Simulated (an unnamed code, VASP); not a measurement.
# Al2O3 in VASP and in the unnamed code

```
Al O
1.0
     2.26234    1.30617    4.93900
    -2.26234    1.30617    4.93900
     0.00000   -2.61233    4.93900
Al O
4 6
Direct
  0.84832 0.84832 0.84832
  0.65168 0.65168 0.65168
  0.15168 0.15168 0.15168
  0.34832 0.34832 0.34832
  0.05616 0.44384 0.75000
  0.75000 0.05616 0.44384
  0.44384 0.75000 0.05616
  0.94384 0.55616 0.25000
  0.25000 0.94384 0.55616
  0.55616 0.25000 0.94384
```

Alike in both runs: task single point; functional PBE; k mesh 6 × 6 × 6; occupations gaussian, width 0.05 eV; no spin polarisation.

|  | VASP | unnamed code |
| --- | --- | --- |
| version | VASP 6.6.1 | unnamed code |
| potentials or method | VASP PAW PBE potentials, release 64 (Al, O) | scalar-relativistic, plane waves, PAW |
| plane-wave cutoff (eV) | 520 | 520 |
| valence electrons in the cell | 48 | 48 |

The unnamed code gave:

| Property | Result |
| --- | --- |
| gap on the k mesh at the Fermi level (eV) | 4.32 |
| least direct gap on the mesh (eV) | 4.32 |
| pressure (GPa) | 2.8 |
| traceless stress, the component that is largest in VASP (GPa) | -51.93 |
| rms of the force components (eV/Å) | 0.318 |

Which values does VASP return?

gap on the k mesh at the Fermi level (eV): 4.31; least direct gap on the mesh (eV): 4.31; pressure (GPa): 2.8; traceless stress, the component that is largest in VASP (GPa): -51.98; rms of the force components (eV/Å): 0.316.

Atom by atom the forces differ by 0.002 eV/Å (rms over components).

Time and hardware:

- unnamed code: 7.6 s of wall time on 2 threads of an Arm Neoverse N1, started by `dft run input.yaml --threads 2 --pin off --max-ram 4096MiB --backend cpu --events-out ev --progress --plain --runs-dir out`.

Each time is that of a single run on a shared host, so it is rough. A time includes anything else that the run computed. The unnamed code was a development build. These times show the scale of the cost.
